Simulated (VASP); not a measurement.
# Rb2ThSi3O9 (P6_3/m) in VASP: further runs

Aim: see how the results for Rb2ThSi3O9 move with the level of theory and the settings. Levels: PBE, r2SCAN. Tasks: electric field gradients.

All numbers are computed with VASP 6.6.1; they aren't measurements. Logs are shortened: lines on timing, memory, paths and dates and some standing lists are left out, and cuts for length are marked.

### Step 1. The cell of the first run

It takes space group P6_3/m (No. 176, hexagonal). The conventional cell has a = 7.306 Å, b = 7.306 Å, c = 10.604 Å, α = 90.00°, β = 90.00°, γ = 120.00°. Rb (site symmetry 3) has 12 O at 2.98 to 3.61 Å and 6 Si at 3.72 to 3.78 Å and 1 Rb at 4.04 Å within 4.1 Å. Th (site symmetry -3) has 6 O at 2.30 Å within 3.0 Å. Within 2.1 Å of Si (site symmetry m) lie 4 O at 1.60 to 1.65 Å. Within 2.1 Å of O (site symmetry 1) lie 1 Si at 1.60 Å. O (site symmetry m) has 2 Si at 1.64 to 1.65 Å within 2.2 Å.

### Step 2. Electric field gradients, PBE

File INCAR:

```
ALGO     = Normal         # electronic algorithm
EDIFF    = 1E-8           # SCF threshold, eV
ENCUT    = 520            # plane-wave cutoff, eV
GGA      = PE             # functional
ISIF     = 2              # what is computed and relaxed
ISMEAR   = -1             # smearing method
LASPH    = T              # aspherical terms in the spheres
LCHARG   = F              # write CHGCAR
LEFG     = T            
LREAL    = Auto         
LWAVE    = F              # write WAVECAR
NBANDS   = 117            # bands
NELM     = 100            # most SCF steps
PREC     = Accurate       # precision mode
SIGMA    = 0.02           # smearing width, eV
```

File KPOINTS:

```
k-points
0
Gamma
  4 4 3
```

File POSCAR:

```
Rb2ThSi3O9
1.0
    7.3064000000      0.0000000000      0.0000000000
   -3.6532000000      6.3275280102      0.0000000000
    0.0000000000      0.0000000000     10.6040000000
Rb Th Si O
4 2 6 18
Direct
    0.6666666667      0.3333333333      0.0593200000
    0.3333333333      0.6666666667      0.5593200000
    0.3333333333      0.6666666667      0.9406800000
    0.6666666667      0.3333333333      0.4406800000
    0.0000000000      0.0000000000      0.0000000000
    0.0000000000      0.0000000000      0.5000000000
    0.5985000000      0.7325000000      0.2500000000
    0.8660000000      0.5985000000      0.7500000000
    0.2675000000      0.8660000000      0.2500000000
    0.4015000000      0.2675000000      0.7500000000
    0.1340000000      0.4015000000      0.2500000000
    0.7325000000      0.1340000000      0.7500000000
    0.2426000000      0.9680000000      0.1224000000
    0.2746000000      0.2426000000      0.6224000000
    0.0320000000      0.2746000000      0.1224000000
    0.7574000000      0.0320000000      0.6224000000
    0.7254000000      0.7574000000      0.1224000000
    0.9680000000      0.7254000000      0.6224000000
    0.7574000000      0.0320000000      0.8776000000
    0.7254000000      0.7574000000      0.3776000000
    0.9680000000      0.7254000000      0.8776000000
    0.2426000000      0.9680000000      0.3776000000
    0.2746000000      0.2426000000      0.8776000000
    0.0320000000      0.2746000000      0.3776000000
    0.3899000000      0.4931000000      0.2500000000
    0.8968000000      0.3899000000      0.7500000000
    0.5069000000      0.8968000000      0.2500000000
    0.6101000000      0.5069000000      0.7500000000
    0.1032000000      0.6101000000      0.2500000000
    0.4931000000      0.1032000000      0.7500000000
```

Potentials or basis: VASP PAW PBE potentials, release 64 (Rb_sv, Th, Si, O).

On the command line:

```sh
cat potpaw_PBE.64/Rb_sv/POTCAR potpaw_PBE.64/Th/POTCAR potpaw_PBE.64/Si/POTCAR potpaw_PBE.64/O/POTCAR > POTCAR
mpirun -np 1 vasp_std > vasp.out
```

OUTCAR:

```text
EDIFF = 1E-8
   ENCUT = 520
   GGA = PE
   ISIF = 2
   ISMEAR = -1
   LASPH = T
   LREAL = Auto
   NELM = 100
   PREC = Accurate

 ion  position               nearest neighbor table
   1  0.667  0.333  0.059-  15 2.98  13 2.98  17 2.98  19 3.23  21 3.23  23 3.23  27 3.45  29 3.45
                            25 3.45  26 3.61  30 3.61  28 3.61  12 3.72   8 3.72  10 3.72  11 3.78
   2  0.333  0.667  0.559-  18 2.98  16 2.98  14 2.98  22 3.23  24 3.23  20 3.23  30 3.45  26 3.45
                            28 3.45  29 3.61  27 3.61  25 3.61   9 3.72  11 3.72   7 3.72   8 3.78
   3  0.333  0.667  0.941-  21 2.98  19 2.98  23 2.98  13 3.23  15 3.23  17 3.23  30 3.45  26 3.45
                            28 3.45  29 3.61  27 3.61  25 3.61   9 3.72  11 3.72   7 3.72   8 3.78
   4  0.667  0.333  0.441-  24 2.98  22 2.98  20 2.98  16 3.23  18 3.23  14 3.23  27 3.45  29 3.45
                            25 3.45  26 3.61  30 3.61  28 3.61  12 3.72   8 3.72  10 3.72  11 3.78
   5  0.000  0.000  0.000-  15 2.30  21 2.30  17 2.30  23 2.30  13 2.30  19 2.30   1 4.26   3 4.26
                             3 4.26   1 4.26   1 4.26   3 4.26
   6  0.000  0.000  0.500-  18 2.30  24 2.30  20 2.30  14 2.30  22 2.30  16 2.30   2 4.26   4 4.26
                             2 4.26   4 4.26   4 4.26   2 4.26
   7  0.599  0.733  0.250-  17 1.60  20 1.60  27 1.64  25 1.65  11 3.03   9 3.03   2 3.72   3 3.72
                             1 3.78   4 3.78
   8  0.866  0.599  0.750-  18 1.60  21 1.60  28 1.64  26 1.65  12 3.03  10 3.03   1 3.72   4 3.72
                             3 3.78   2 3.78
   9  0.267  0.866  0.250-  13 1.60  22 1.60  29 1.64  27 1.65  11 3.03   7 3.03   2 3.72   3 3.72
                             1 3.78   4 3.78
  10  0.401  0.267  0.750-  14 1.60  23 1.60  30 1.64  28 1.65   8 3.03  12 3.03   1 3.72   4 3.72
                             3 3.78   2 3.78
  11  0.134  0.401  0.250-  15 1.60  24 1.60  25 1.64  29 1.65   9 3.03   7 3.03   2 3.72   3 3.72
                             1 3.78   4 3.78
  12  0.733  0.134  0.750-  16 1.60  19 1.60  26 1.64  30 1.65   8 3.03  10 3.03   1 3.72   4 3.72
                             3 3.78   2 3.78
  13  0.243  0.968  0.122-   9 1.60   5 2.30   1 2.98   3 3.23
  14  0.275  0.243  0.622-  10 1.60   6 2.30   2 2.98   4 3.23
  15  0.032  0.275  0.122-  11 1.60   5 2.30   1 2.98   3 3.23
  16  0.757  0.032  0.622-  12 1.60   6 2.30   2 2.98   4 3.23
  17  0.725  0.757  0.122-   7 1.60   5 2.30   1 2.98   3 3.23
  18  0.968  0.725  0.622-   8 1.60   6 2.30   2 2.98   4 3.23
  19  0.757  0.032  0.878-  12 1.60   5 2.30   3 2.98   1 3.23
  20  0.725  0.757  0.378-   7 1.60   6 2.30   4 2.98   2 3.23
  21  0.968  0.725  0.878-   8 1.60   5 2.30   3 2.98   1 3.23
  22  0.243  0.968  0.378-   9 1.60   6 2.30   4 2.98   2 3.23
  23  0.275  0.243  0.878-  10 1.60   5 2.30   3 2.98   1 3.23
  24  0.032  0.275  0.378-  11 1.60   6 2.30   4 2.98   2 3.23
  25  0.390  0.493  0.250-  11 1.64   7 1.65   1 3.45   4 3.45   3 3.61   2 3.61
  26  0.897  0.390  0.750-  12 1.64   8 1.65   2 3.45   3 3.45   1 3.61   4 3.61
  27  0.507  0.897  0.250-   7 1.64   9 1.65   1 3.45   4 3.45   3 3.61   2 3.61
  28  0.610  0.507  0.750-   8 1.64  10 1.65   2 3.45   3 3.45   1 3.61   4 3.61
  29  0.103  0.610  0.250-   9 1.64  11 1.65   1 3.45   4 3.45   3 3.61   2 3.61
  30  0.493  0.103  0.750-  10 1.64  12 1.65   2 3.45   3 3.45   1 3.61   4 3.61

  LATTYP: Found a hexagonal cell.
 ALAT       =     7.3064000000
 C/A-ratio  =     1.4513303405

  Lattice vectors:

 A1 = (   7.3064000000,   0.0000000000,   0.0000000000)
 A2 = (  -3.6532000000,   6.3275280102,   0.0000000000)
 A3 = (   0.0000000000,   0.0000000000,  10.6040000000)

Analysis of symmetry for initial positions (statically):
=====================================================================
 Subroutine PRICEL returns:
 Original cell was already a primitive cell.

 Routine SETGRP: Setting up the symmetry group for a
 hexagonal supercell.

 Subroutine GETGRP returns: Found 12 space group operations
 (whereof  6 operations were pure point group operations)
 out of a pool of 24 trial point group operations.

The static configuration has the point symmetry S_6 .
 The point group associated with its full space group is C_6h.

Analysis of symmetry for dynamics (positions and initial velocities):
=====================================================================
 Subroutine PRICEL returns:
 Original cell was already a primitive cell.

 Routine SETGRP: Setting up the symmetry group for a
 hexagonal supercell.

 Subroutine GETGRP returns: Found 12 space group operations
 (whereof  6 operations were pure point group operations)
 out of a pool of 24 trial point group operations.

The dynamic configuration has the point symmetry S_6 .
[... 159 lines left out ...]
     AMIX_MAG =   1.60;   BMIX_MAG =  1.00
  volume/ion in A,a.u.               =      16.34       110.28
  Fermi-wavevector in a.u.,A,eV,Ry     =   1.197768  2.263454 19.519584  1.434649
  Thomas-Fermi vector in A             =   2.333675
   LORBIT       =      0    0 simple, 1 ext, 2 COOP (PROOUT), +10 PAW based schemes
   GGA     = PE    functional components
   LHFCALC =     F    Hartree Fock is set to
   AEXX    =    0.0000 exact exchange contribution
   IVDW    =     0    specifies the selected vdW correction
   LEPSILON=     F    determine dielectric tensor
   LRPA    =     F    only Hartree local field effects (RPA)
 non-spin polarized calculation
  energy-cutoff  :      520.00
  volume of cell :      490.24
 maximum number of plane-waves:     13234
   NGX = 27   NGY = 27   NGZ = 39

 number of electron     192.0000003 magnetization

 Free energy of the ion-electron system (eV)
  ---------------------------------------------------
  ext. energy  EPLUGINS =         0.00000000
  ---------------------------------------------------
  free energy    TOTEN  =      -227.04651517 eV

  energy without entropy =     -227.04651517  energy(sigma->0) =     -227.04651517

 E-fermi :   1.6112     XC(G=0):  -9.0270

 val. band max:        1.0913132967   @ k =   0.5000   0.0000   0.0000
 cond. band min:       5.7447215981   @ k =   0.0000   0.0000   0.0000
 fundamental gap:      4.6534083014
 Fermi energy:         1.6112307884

 k-point     1 :       0.0000    0.0000    0.0000
  band No.  band energies     occupation
      1     -34.9965      2.00000
      2     -34.9961      2.00000
      3     -23.4758      2.00000
      4     -23.4626      2.00000
      5     -23.4600      2.00000
      6     -23.4479      2.00000
[... 877 lines left out ...]
    107       7.5429      0.00000
    108       7.6494      0.00000
 [bands above 108 left out]

------------------------ aborting loop because EDIFF is reached ----------------------------------------

  FORCE on cell =-STRESS in cart. coord.  units (eV):
  Direction    XX          YY          ZZ          XY          YZ          ZX
  --------------------------------------------------------------------------------------
  -------------------------------------------------------------------------------------
  Total       14.0538192     14.0538192     16.8797683      0.0000010      0.0000000      0.0000000
  in kB       45.9301331     45.9301331     55.1657876      0.0000032      0.0000000      0.0000000
  external PRESSURE =      49.0086846 kB  Pullay stress =       0.0000000 kB

 VOLUME and BASIS-vectors are now :
 -----------------------------------------------------------------------------
  energy-cutoff  :      520.00
  volume of cell :      490.24
      direct lattice vectors                 reciprocal lattice vectors
     7.306400000  0.000000000  0.000000000     0.136866309  0.079019800  0.000000000
    -3.653200000  6.327528010  0.000000000     0.000000000  0.158039601  0.000000000
     0.000000000  0.000000000 10.604000000     0.000000000  0.000000000  0.094304036

 POSITION                                       TOTAL-FORCE (eV/Angst)
 -----------------------------------------------------------------------------------
      3.65320      2.10918      0.62903        -0.000000      0.000000     -0.007054
     -0.00000      4.21835      5.93103        -0.000000     -0.000000     -0.007054
     -0.00000      4.21835      9.97497        -0.000000      0.000000      0.007054
      3.65320      2.10918      4.67297        -0.000000      0.000000      0.007054
      0.00000      0.00000      0.00000        -0.000000      0.000000      0.000000
      0.00000      0.00000      5.30200        -0.000000      0.000000      0.000000
[... 22 lines left out ...]
     -1.47480      3.86042      2.65100        -0.505824     -0.167919      0.000000
      3.22578      0.65300      7.95300        -0.107490     -0.522016      0.000000
 -----------------------------------------------------------------------------------
    total drift:                               -0.000000     -0.000000     -0.000000

  FREE ENERGIE OF THE ION-ELECTRON SYSTEM (eV)
  ---------------------------------------------------
  free  energy   TOTEN  =      -227.0465151714 eV

  energy  without entropy=     -227.0465151713  energy(sigma->0) =     -227.04651517

 Electric field gradients (V/A^2)
---------------------------------------------------------------------
 ion       V_xx      V_yy      V_zz      V_xy      V_xz      V_yz
---------------------------------------------------------------------
   1     -22.722   -22.722    45.444     0.000     0.000     0.000
   2     -22.722   -22.722    45.444     0.000    -0.000    -0.000
   3     -22.722   -22.722    45.444     0.000     0.000     0.000
   4     -22.722   -22.722    45.444     0.000    -0.000    -0.000
   5      -7.682    -7.683    15.365    -0.001     0.000     0.000
   6      -7.682    -7.683    15.365    -0.001    -0.000    -0.000
[... 22 lines left out ...]
  29     -17.379    67.699   -50.320   -20.852     0.000     0.000
  30      64.487   -14.167   -50.320   -26.421     0.000     0.000
---------------------------------------------------------------------

 Electric field gradients after diagonalization (V/A^2)
 (convention: |V_zz| > |V_xx| > |V_yy|)
----------------------------------------------------------------------
 ion       V_xx      V_yy      V_zz     asymmetry (V_yy - V_xx)/ V_zz
----------------------------------------------------------------------
   1     -22.722   -22.722    45.444       0.000
   2     -22.722   -22.722    45.444       0.000
   3     -22.722   -22.722    45.444       0.000
   4     -22.722   -22.722    45.444       0.000
   5      -7.683    -7.682    15.365       0.000
   6      -7.683    -7.682    15.365       0.000
[... 22 lines left out ...]
  29     -50.320   -22.215    72.534       0.387
  30     -50.320   -22.218    72.538       0.387
----------------------------------------------------------------------

           NMR quadrupolar parameters

 Cq : quadrupolar parameter    Cq=e*Q*V_zz/h
 eta: asymmetry parameters     (V_yy - V_xx)/ V_zz
 Q  : nuclear electric quadrupole moment in mb (millibarn)
----------------------------------------------------------------------
 ion       Cq(MHz)       eta       Q (mb)
----------------------------------------------------------------------
   1       0.110       0.000       1.000
   2       0.110       0.000       1.000
   3       0.110       0.000       1.000
   4       0.110       0.000       1.000
   5       0.037       0.000       1.000
   6       0.037       0.000       1.000
[... 22 lines left out ...]
  29       0.175       0.387       1.000
  30       0.175       0.387       1.000
----------------------------------------------------------------------
```

Wall time 13 min (1 thread of Intel Xeon 6975P-C (Granite Rapids), shared host); peak memory 0.7 GiB.

Results:

* Free energy: -227.0465 eV
* Pressure: 4.9 GPa
* Largest force: 0.728 eV/Å
* Band gap on the k mesh: 4.65 eV (least direct gap 4.73 eV)
* Largest electric field gradient by atom: Rb +45.4; Th +15.4; Si +33.0; O +40.1, +72.5 (each value once) V/Å²

Forces on the atoms (eV/Å):
```
Rb   0.000  0.000 -0.007
Rb   0.000  0.000 -0.007
Rb   0.000  0.000  0.007
Rb   0.000  0.000  0.007
Th   0.000  0.000  0.000
Th   0.000  0.000  0.000
Si  -0.064 -0.050  0.000
Si   0.011 -0.081  0.000
Si   0.075 -0.031  0.000
Si   0.064  0.050  0.000
Si  -0.011  0.081  0.000
Si  -0.075  0.031  0.000
O   -0.198  0.327 -0.619
O   -0.382 -0.008 -0.619
O   -0.185 -0.335 -0.619
O    0.198 -0.327 -0.619
O    0.382  0.008 -0.619
O    0.185  0.335 -0.619
O    0.198 -0.327  0.619
O    0.382  0.008  0.619
O    0.185  0.335  0.619
O   -0.198  0.327  0.619
O   -0.382 -0.008  0.619
O   -0.185 -0.335  0.619
O    0.398 -0.354  0.000
O    0.506  0.168  0.000
O    0.107  0.522  0.000
O   -0.398  0.354  0.000
O   -0.506 -0.168  0.000
O   -0.107 -0.522  0.000
```

Stress tensor (GPa, compression positive):
```
4.59 0.00 0.00
0.00 4.59 0.00
0.00 0.00 5.52
```

Electric field gradients, principal values (V/Å²):
```tsv
atom	least	middle	greatest (by size)
1 Rb	-22.722	-22.722	45.444
2 Rb	-22.722	-22.722	45.444
3 Rb	-22.722	-22.722	45.444
4 Rb	-22.722	-22.722	45.444
5 Th	-7.682	-7.683	15.365
6 Th	-7.682	-7.683	15.365
7 Si	-1.387	-31.569	32.956
8 Si	-1.387	-31.568	32.955
9 Si	-1.387	-31.568	32.955
10 Si	-1.387	-31.569	32.956
11 Si	-1.387	-31.568	32.955
12 Si	-1.387	-31.568	32.955
13 O	-19.640	-20.494	40.134
14 O	-19.642	-20.492	40.134
15 O	-19.640	-20.493	40.133
16 O	-19.640	-20.494	40.134
17 O	-19.642	-20.492	40.134
18 O	-19.640	-20.493	40.133
19 O	-19.640	-20.494	40.134
20 O	-19.642	-20.492	40.134
21 O	-19.640	-20.493	40.133
22 O	-19.640	-20.494	40.134
23 O	-19.642	-20.492	40.134
24 O	-19.640	-20.493	40.133
25 O	-22.212	-50.320	72.532
26 O	-22.215	-50.320	72.534
27 O	-22.218	-50.320	72.538
28 O	-22.212	-50.320	72.532
29 O	-22.215	-50.320	72.534
30 O	-22.218	-50.320	72.538
```

Caveat: the cell stands under pressure; without QUAD_EFG the Cq values of the log hold for a quadrupole moment of 1 mb, not for the nuclei; spin-orbit coupling is left out, which moves the levels of the heavy elements.

[end of part 1 of 2]
